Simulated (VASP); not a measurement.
**HfSi2B4: single point with PBE**

Crystal: HfSi2B4.

```
Hf Si B
1.0
    -2.18507    2.18507    5.48534
     2.18507   -2.18507    5.48534
     2.18507    2.18507   -5.48534
Hf Si B
1 2 4
Cartesian
  0.0000 0.0000 0.0000
  0.0000 0.0000 4.3199
  0.0000 0.0000 6.6508
  0.0000 0.0000 2.3398
  0.0000 0.0000 8.6309
  0.0000 2.1851 0.0000
  2.1851 0.0000 0.0000
```

The cell was generated, and may not be a known phase.

| Item | Value |
| --- | --- |
| Program | VASP 6.6.1 |
| Task | single point |
| Functional | PBE |
| Potentials or basis | VASP PAW PBE potentials, release 64 (Hf_pv, Si, B) |
| Cutoff | 500 eV |
| k mesh | 6 × 6 × 6 |
| Occupations | gaussian, width 0.2 eV |
| Spin | no spin polarisation |

* Pressure: 0.5 GPa
* Largest force: 0.091 eV/Å
* Band gap on the k mesh: zero (bands 15 and 16 overlap by 0.91 eV)

Forces on the atoms (eV/Å):
```
Hf   0.000  0.000  0.000
Si   0.000  0.000 -0.011
Si   0.000  0.000  0.011
B    0.000  0.000  0.091
B    0.000  0.000 -0.091
B    0.000  0.000  0.000
B    0.000  0.000  0.000
```

Stress tensor (GPa, compression positive):
```
0.65 0.00 0.00
0.00 0.65 0.00
0.00 0.00 0.27
```

Levels at points of the mesh, in eV from the Fermi level:
| k point | band 11 | band 12 | band 13 | band 14 | band 15 | band 16 | band 17 | band 18 | band 19 | band 20 |
| --- | --- | --- | --- | --- | --- | --- | --- | --- | --- | --- |
| (0.00, 0.00, 0.00) | -3.58 | -2.22 | -2.22 | -1.29 | 0.28 | 1.07 | 1.27 | 1.83 | 1.83 | 3.59 |
| (0.50, 0.00, 0.00) | -2.81 | -2.68 | -1.85 | -0.51 | -0.27 | -0.01 | 0.55 | 0.99 | 1.52 | 2.87 |
| (0.50, 0.50, 0.00) | -3.19 | -2.85 | -2.45 | -2.15 | -1.52 | 1.10 | 1.16 | 1.99 | 2.00 | 2.94 |
| (0.50, 0.50, 0.50) | -2.33 | -2.03 | -0.95 | -0.15 | -0.15 | 0.00 | 0.00 | 0.63 | 1.11 | 2.18 |

Run time: 80 s on 1 thread of Intel Xeon 8481C (shared host), peak memory 0.36 GiB.

Caveat: spin-orbit coupling is left out, which moves the levels of the heavy elements.
